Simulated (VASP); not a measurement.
**Cd: single point with r2SCAN**

The system is Cd.

```xyz
2
Lattice="1.8794 3.2425 0.0110 -1.8975 3.2529 0.0099 0.0018 0.0197 6.1136" Properties=species:S:1:pos:R:3 pbc="T T T"
Cd    0.4842    1.6645    1.1092
Cd   -0.1962    4.3968    5.1490
```

```json
{
  "Program": "VASP 6.6.1",
  "Task": "single point",
  "Functional": "r2SCAN",
  "Potentials or basis": "VASP PAW PBE potentials, release 64 (Cd_sv_GW)",
  "Cutoff": "700 eV",
  "k mesh": "6 × 6 × 3",
  "Occupations": "fermi-dirac, width 0.0798 eV",
  "Spin": "no spin polarisation",
  "Dipole correction": "no",
  "Further INCAR settings": "ALGO = Normal; EDIFF = 1e-06; NBANDS = 27; ISYM = 0"
}
```

```json
{"Pressure": "1.3 GPa", "Largest force": "2.335 eV/Å", "Band gap on the k mesh": "zero (bands 20 and 21 overlap by 0.07 eV)"}
```

Forces on the atoms (eV/Å):
```
Cd  -1.245  0.557  1.895
Cd   1.245 -0.557 -1.895
```

Stress tensor (GPa, compression positive):
```
 0.18 -1.45 -5.79
-1.45 -2.70  2.64
-5.79  2.64  6.34
```

Levels at points of the mesh, in eV from the Fermi level:
```
           k point  band 16  band 17  band 18  band 19  band 20  band 21  band 22  band 23  band 24  band 25
(0.00, 0.00, 0.00)    -8.62    -8.55    -8.29    -6.52    -1.51    -0.04     7.96     8.42     9.38     9.49
(0.50, 0.00, 0.00)    -8.61    -8.58    -8.31    -3.02    -1.56     1.72     2.39     3.54     5.45     5.62
(0.00, 0.50, 0.00)    -8.59    -8.53    -8.49    -2.76    -2.00     1.96     2.09     4.10     4.80     5.11
(0.50, 0.50, 0.00)    -8.61    -8.57    -8.26    -3.09    -1.38     1.66     2.45     3.39     5.28     5.70
```

Wall time 5.4 min on 1 thread of Intel(R) Xeon(R) Platinum 8488C (Sapphire Rapids) (shared host), peak memory 0.35 GiB.

Caveat: the stress differs along the axes, from -3 to 6 GPa; the PAW data sets were made with another functional, which shifts forces and pressure a little.
